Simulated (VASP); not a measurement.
A run of VASP 6.6.1 is set up as follows.

Contents of INCAR:

```
PREC = Accurate
ENCUT = 600
EDIFF = 1E-6
ISMEAR = -1
SIGMA = 0.3
LREAL = F
LASPH = T
NELM = 120
ALGO = Normal
ISIF = 2
LWAVE = F
LCHARG = F
GGA = PE
NBANDS = 17
GGA_COMPAT = F
```

The input KPOINTS:

```
regular mesh
0
Gamma
  1 1 1
```

POSCAR

```
WO
1.0
    4.2000000000      0.0000000000      0.0000000000
    0.0000000000      4.2000000000      0.0000000000
    0.0000000000      0.0000000000      4.2000000000
W O
1 1
Direct
    0.0000000000      0.0000000000      0.0000000000
    0.3204292730      0.1922575638      0.1441931728
```

Potentials or basis: VASP PAW PBE potentials, release 64 (W_sv, O).

Command:

```bash
$ cat potpaw_PBE.64/W_sv/POTCAR potpaw_PBE.64/O/POTCAR > POTCAR
$ mpirun -np 1 vasp_gam > vasp.out
```

**Question.** What does it give for the largest force?

**Answer.** 0.265 eV/Å.

**Question.** What does it give for the pressure?

**Answer.** -9.8 GPa.

Stress tensor (GPa, compression positive):
```
 -9.55  -0.16  -0.64
 -0.16  -9.02  -0.31
 -0.64  -0.31 -10.90
```

Caveat: the k points lie up to 1.50 Å⁻¹ apart.

The PBE single point behind this (2 atoms in its input) took 10 s of wall time on one MPI rank of AMD EPYC 7R13. The host was shared with other jobs, which can slow a run.
